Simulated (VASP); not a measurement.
Input of a VASP 6.6.1 run:

INCAR

```
ALGO     = Normal         # electronic algorithm
EDIFF    = 1E-6           # SCF threshold, eV
ENCUT    = 500            # plane-wave cutoff, eV
GGA      = PS             # functional
GGA_COMPAT= F            
ISIF     = 2              # what is computed and relaxed
ISMEAR   = 0              # smearing method
LASPH    = T              # aspherical terms in the spheres
LCHARG   = F              # write CHGCAR
LREAL    = F              # projectors in reciprocal space
LWAVE    = F              # write WAVECAR
NBANDS   = 17             # bands
NELM     = 120            # most SCF steps
PREC     = Accurate       # precision mode
SIGMA    = 0.05           # smearing width, eV
```

File KPOINTS:

```
k-points
0
Gamma
  8 8 8
```

POSCAR

```
SnTe
1.0
    0.0000000000      3.1440892064      3.1440892064
    3.1440892064      0.0000000000      3.1440892064
    3.1440892064      3.1440892064      0.0000000000
Sn Te
1 1
Direct
    0.5000000000      0.5000000000      0.5000000000
    0.0000000000      0.0000000000      0.0000000000
```

Potentials or basis: VASP PAW PBE potentials, release 64 (Sn_d, Te).

Run with:

```bash
$ cat potpaw_PBE.64/Sn_d/POTCAR potpaw_PBE.64/Te/POTCAR > POTCAR
$ mpirun -np 1 vasp_std > vasp.out
```

Q: Predict the pressure.

A: 0.0 GPa.

Q: What does it give for the band gap on the k mesh?

A: 0.16 eV.

Caveat: semilocal functionals underestimate gaps, and a narrow one can read as zero; the PAW data sets were made with another functional, which shifts forces and pressure a little; spin-orbit coupling is left out, which moves the levels of the heavy elements. A k mesh can miss the band edges.

Run time: the PBEsol single point behind this (2 atoms in its input) took 22 s of wall time on one MPI rank of Intel Xeon 8259CL. The host was shared with other jobs, which can slow a run.
